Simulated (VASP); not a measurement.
# NaMgBr3 (Pm-3m) in VASP: single point with HSE06

Aim: the single point of NaMgBr3 with HSE06.

Program: VASP 6.6.1. These are calculated values, not measurements. Logs are shortened: lines on timing, memory, paths and dates and some standing lists are left out, and cuts for length are marked.

### Step 1. The cell of the first run

The structure is cubic, space group Pm-3m (No. 221). The conventional cell has a = 5.269 Å, b = 5.269 Å, c = 5.269 Å, α = 90.00°, β = 90.00°, γ = 90.00°. Na (site symmetry m-3m) has 12 Br at 3.73 Å and 8 Mg at 4.56 Å within 4.9 Å. Within 3.5 Å of Mg (site symmetry m-3m) lie 6 Br at 2.63 Å. Within 3.5 Å of Br (site symmetry 4/mmm) lie 2 Mg at 2.63 Å.

### Step 2. Single point, HSE06

Input file POSCAR:

```
NaMgBr3
1.0
    5.2688030709      0.0000000000      0.0000000000
    0.0000000000      5.2688030709      0.0000000000
    0.0000000000      0.0000000000      5.2688030709
Na Mg Br
1 1 3
Direct
    0.0000000000      0.0000000000      0.0000000000
    0.5000000000      0.5000000000      0.5000000000
    0.5000000000      0.5000000000      0.0000000000
    0.5000000000      0.0000000000      0.5000000000
    0.0000000000      0.5000000000      0.5000000000
```

Input file INCAR.step1:

```
ALGO     = Normal         # electronic algorithm
EDIFF    = 1E-5           # SCF threshold, eV
ENCUT    = 520            # plane-wave cutoff, eV
GGA      = PE             # functional
ISIF     = 2              # what is computed and relaxed
ISMEAR   = 0              # smearing method
LASPH    = T              # aspherical terms in the spheres
LCHARG   = F              # write CHGCAR
LREAL    = F              # projectors in reciprocal space
LWAVE    = T              # write WAVECAR
NBANDS   = 23             # bands
NELM     = 60             # most SCF steps
PREC     = Accurate       # precision mode
SIGMA    = 0.01           # smearing width, eV
```

Input file INCAR.step2:

```
ALGO     = Normal         # electronic algorithm
EDIFF    = 1E-6           # SCF threshold, eV
ENCUT    = 520            # plane-wave cutoff, eV
GGA      = PE             # functional
HFSCREEN = 0.2079         # screening, 1/A
ISIF     = 2              # what is computed and relaxed
ISMEAR   = 0              # smearing method
ISTART   = 1            
LASPH    = T              # aspherical terms in the spheres
LCHARG   = F              # write CHGCAR
LHFCALC  = T              # exact exchange
LREAL    = F              # projectors in reciprocal space
LWAVE    = F              # write WAVECAR
NBANDS   = 23             # bands
NELM     = 60             # most SCF steps
PREC     = Accurate       # precision mode
PRECFOCK = Fast         
SIGMA    = 0.01           # smearing width, eV
```

Input file KPOINTS:

```
k-points
0
Gamma
  4 4 4
```

Potentials or basis: VASP PAW PBE potentials, release 64 (Na_pv, Mg, Br).

Command:

```bash
$ cat potpaw_PBE.64/Na_pv/POTCAR potpaw_PBE.64/Mg/POTCAR potpaw_PBE.64/Br/POTCAR > POTCAR
$ cp INCAR.step1 INCAR
$ mpirun -np 1 vasp_std > vasp.out
$ cp INCAR.step2 INCAR
$ mpirun -np 1 vasp_std > vasp.out
```

OUTCAR:

```text
EDIFF = 1E-6
   ENCUT = 520
   GGA = PE
   HFSCREEN = 0.2079
   ISIF = 2
   ISMEAR = 0
   ISTART = 1
   LASPH = T
   LHFCALC = T
   LREAL = F
   NELM = 60
   PREC = Accurate
   PRECFOCK = Fast

 ion  position               nearest neighbor table
   1  0.000  0.000  0.000-
   2  0.500  0.500  0.500-   3 2.63   4 2.63   5 2.63   3 2.63   4 2.63   5 2.63
   3  0.500  0.500  0.000-   2 2.63   2 2.63
   4  0.500  0.000  0.500-   2 2.63   2 2.63
   5  0.000  0.500  0.500-   2 2.63   2 2.63

  LATTYP: Found a simple cubic cell.
 ALAT       =     5.2688030709

  Lattice vectors:

 A1 = (   5.2688030709,   0.0000000000,   0.0000000000)
 A2 = (   0.0000000000,   5.2688030709,   0.0000000000)
 A3 = (   0.0000000000,   0.0000000000,   5.2688030709)

Analysis of symmetry for initial positions (statically):
=====================================================================
 Subroutine PRICEL returns:
 Original cell was already a primitive cell.

 Routine SETGRP: Setting up the symmetry group for a
 simple cubic supercell.

 Subroutine GETGRP returns: Found 48 space group operations
 (whereof 48 operations were pure point group operations)
 out of a pool of 48 trial point group operations.

The static configuration has the point symmetry O_h .

Analysis of symmetry for dynamics (positions and initial velocities):
=====================================================================
 Subroutine PRICEL returns:
 Original cell was already a primitive cell.

 Routine SETGRP: Setting up the symmetry group for a
 simple cubic supercell.

 Subroutine GETGRP returns: Found 48 space group operations
 (whereof 48 operations were pure point group operations)
 out of a pool of 48 trial point group operations.

The dynamic configuration has the point symmetry O_h .

 Subroutine INISYM returns: Found 48 space group operations
 (whereof 48 operations are pure point group operations),
 and found     1 'primitive' translations

----------------------------------------------------------------------------------------

                                     Primitive cell
[... 85 lines left out ...]
   NSW    =      0    number of steps for IOM
   IBRION =     -1    ionic relax: 0-MD 1-quasi-New 2-CG
   NFREE  =      0    steps in history (QN), initial steepest desc. (CG)
   ISIF   =      2    stress and relaxation
   ISYM   =      3    0-nonsym 1-usesym 2-fastsym
   POTIM  = 0.5000    time-step for ionic-motion
   TEBEG  =    0.0;   TEEND  =   0.0 temperature during run
   PSTRESS=    0.0 pullay stress
   NELECT =      30.0000    total number of electrons
   NUPDOWN=      -1.0000    fix difference up-down
   EMIN   =  10.00;   EMAX   =-10.00  energy-range for DOS
   EFERMI =   0.00;   METHOD = LEGACY
   ISMEAR =     0;   SIGMA  =   0.01  broadening in eV -4-tet -1-fermi 0-gaus
   EFERMI_NEDOS =   21; number of points for ismear=-14 and -15
   IALGO  =     38    algorithm
   IMIX   =      1    mixing-type and parameters
     AMIX     =   0.40;   BMIX     =  1.00
     AMIX_MAG =   1.60;   BMIX_MAG =  1.00
  volume/ion in A,a.u.               =      29.25       197.41
  Fermi-wavevector in a.u.,A,eV,Ry     =   0.965465  1.824465 12.682304  0.932123
  Thomas-Fermi vector in A             =   2.095184
   LORBIT       =      0    0 simple, 1 ext, 2 COOP (PROOUT), +10 PAW based schemes
   GGA     = PE    functional components
   LHFCALC =     T    Hartree Fock is set to
   PRECFOCK=fast      Normal, Fast or Accurate (Low or Medium for compatibility)
   ENCUT4O =  -1.0   cutoff for four orbital integrals eV
   NKREDX  =     1    reduce k-point grid by
   NKREDY  =     1    reduce k-point grid by
   NKREDZ  =     1    reduce k-point grid by
   AEXX    =    0.2500 exact exchange contribution
   HFSCREEN=    0.2079 screening length (either q_TF or 0.3 A-1)
   HFSCREENC=   0.2079 screening length for correlation (either q_TF or 0.3 A-1)
   ENCUTFOCK=  -1.0 apply spherical cutoff to Coloumb kernel
   IVDW    =     0    specifies the selected vdW correction
   LEPSILON=     F    determine dielectric tensor
   LRPA    =     F    only Hartree local field effects (RPA)
 non-spin polarized calculation
 Gauss-broadening in eV      SIGMA  =   0.01
  energy-cutoff  :      520.00
  volume of cell :      146.26
 maximum number of plane-waves:      3952
 NGX is ok and might be reduce to    40

 number of electron      30.0000006 magnetization

 Free energy of the ion-electron system (eV)
  ---------------------------------------------------
  ext. energy  EPLUGINS =         0.00000000
  ---------------------------------------------------
  free energy    TOTEN  =       -17.32622207 eV

  energy without entropy =      -17.32622207  energy(sigma->0) =      -17.32622207

 E-fermi :  -0.7620     XC(G=0):  -6.5101

 val. band max:       -0.8186816524   @ k =   0.5000   0.5000   0.5000
 cond. band min:       3.1705081975   @ k =   0.0000   0.0000   0.0000
 fundamental gap:      3.9891898499
 Fermi energy:        -0.7619737957

 k-point     1 :       0.0000    0.0000    0.0000
  band No.  band energies     occupation
      1     -26.5648      2.00000
      2     -26.5648      2.00000
      3     -26.5648      2.00000
      4     -15.8585      2.00000
      5     -14.9655      2.00000
      6     -14.9655      2.00000
[... 249 lines left out ...]
     22       9.3462      0.00000
     23      10.3536      0.00000

------------------------ aborting loop because EDIFF is reached ----------------------------------------

  FORCE on cell =-STRESS in cart. coord.  units (eV):
  Direction    XX          YY          ZZ          XY          YZ          ZX
  --------------------------------------------------------------------------------------
  -------------------------------------------------------------------------------------
  Total        0.0227840      0.0227840      0.0227840     -0.0000000      0.0000000      0.0000000
  in kB        0.2495770      0.2495770      0.2495770     -0.0000000      0.0000000      0.0000000
  external PRESSURE =       0.2495770 kB  Pullay stress =       0.0000000 kB

 VOLUME and BASIS-vectors are now :
 -----------------------------------------------------------------------------
  energy-cutoff  :      520.00
  volume of cell :      146.26
      direct lattice vectors                 reciprocal lattice vectors
     5.268803071  0.000000000  0.000000000     0.189796427  0.000000000  0.000000000
     0.000000000  5.268803071  0.000000000     0.000000000  0.189796427  0.000000000
     0.000000000  0.000000000  5.268803071     0.000000000  0.000000000  0.189796427

 POSITION                                       TOTAL-FORCE (eV/Angst)
 -----------------------------------------------------------------------------------
      0.00000      0.00000      0.00000         0.000000      0.000000      0.000000
      2.63440      2.63440      2.63440         0.000000      0.000000      0.000000
      2.63440      2.63440      0.00000         0.000000      0.000000      0.000000
      2.63440      0.00000      2.63440         0.000000      0.000000      0.000000
      0.00000      2.63440      2.63440         0.000000      0.000000      0.000000
 -----------------------------------------------------------------------------------
    total drift:                                0.000103      0.000108      0.000003

  FREE ENERGIE OF THE ION-ELECTRON SYSTEM (eV)
  ---------------------------------------------------
  free  energy   TOTEN  =       -17.3262220653 eV

  energy  without entropy=      -17.3262220653  energy(sigma->0) =      -17.32622207
```

OSZICAR.step1:

```text
N       E                     dE             d eps       ncg     rms          rms(c)
DAV:   1     0.228319585268E+03    0.22832E+03   -0.12651E+04   460   0.113E+03
DAV:   2     0.684380031409E+01   -0.22148E+03   -0.20948E+03   584   0.256E+02
DAV:   3    -0.147677183506E+02   -0.21612E+02   -0.21488E+02   600   0.837E+01
DAV:   4    -0.151833652847E+02   -0.41565E+00   -0.41526E+00   530   0.142E+01
DAV:   5    -0.151910473401E+02   -0.76821E-02   -0.76814E-02   572   0.184E+00    0.377E+00
DAV:   6    -0.147105853674E+02    0.48046E+00   -0.61106E-01   559   0.332E+00    0.230E+00
DAV:   7    -0.146073932294E+02    0.10319E+00   -0.32329E-01   568   0.248E+00    0.109E+00
DAV:   8    -0.146041404823E+02    0.32527E-02   -0.19435E-02   474   0.933E-01    0.224E-01
DAV:   9    -0.146040881787E+02    0.52304E-04   -0.33464E-04   650   0.121E-01    0.117E-01
DAV:  10    -0.146041253775E+02   -0.37199E-04   -0.94870E-04   509   0.182E-01    0.342E-02
DAV:  11    -0.146041145976E+02    0.10780E-04   -0.48156E-05   558   0.432E-02    0.593E-03
DAV:  12    -0.146041159545E+02   -0.13569E-05   -0.28679E-06   424   0.121E-02
   1 F= -.14604116E+02 E0= -.14604116E+02  d E =-.177990E-15
```

Run time: 34 min. Hardware: 1 thread of AMD EPYC (Zen 3), shared host; peak memory 0.35 GiB.

Results:

```yaml
Free_energy: -17.3262 eV
Pressure: 0.0 GPa
Band_gap_on_the_k_mesh: 3.99 eV (least direct gap 4.53 eV)
```

Levels at points of the mesh, in eV from the valence-band top:
| k point | band 11 | band 12 | band 13 | band 14 | band 15 | band 16 | band 17 | band 18 | band 19 | band 20 |
| --- | --- | --- | --- | --- | --- | --- | --- | --- | --- | --- |
| (0.00, 0.00, 0.00) | -0.90 | -0.90 | -0.54 | -0.54 | -0.54 | 3.99 | 4.32 | 8.16 | 8.16 | 8.19 |
| (0.50, 0.00, 0.00) | -1.41 | -1.41 | -1.13 | -0.67 | -0.67 | 6.29 | 6.34 | 6.71 | 8.72 | 9.02 |
| (0.50, 0.50, 0.00) | -1.53 | -1.37 | -1.37 | -1.14 | -0.01 | 6.53 | 8.05 | 8.13 | 8.13 | 8.49 |
| (0.50, 0.50, 0.50) | -1.13 | -1.13 | 0.00 | 0.00 | 0.00 | 5.01 | 7.11 | 7.11 | 7.11 | 10.16 |

Caveat: the PAW data sets were made with another functional, which shifts forces and pressure a little. A k mesh can miss the band edges.
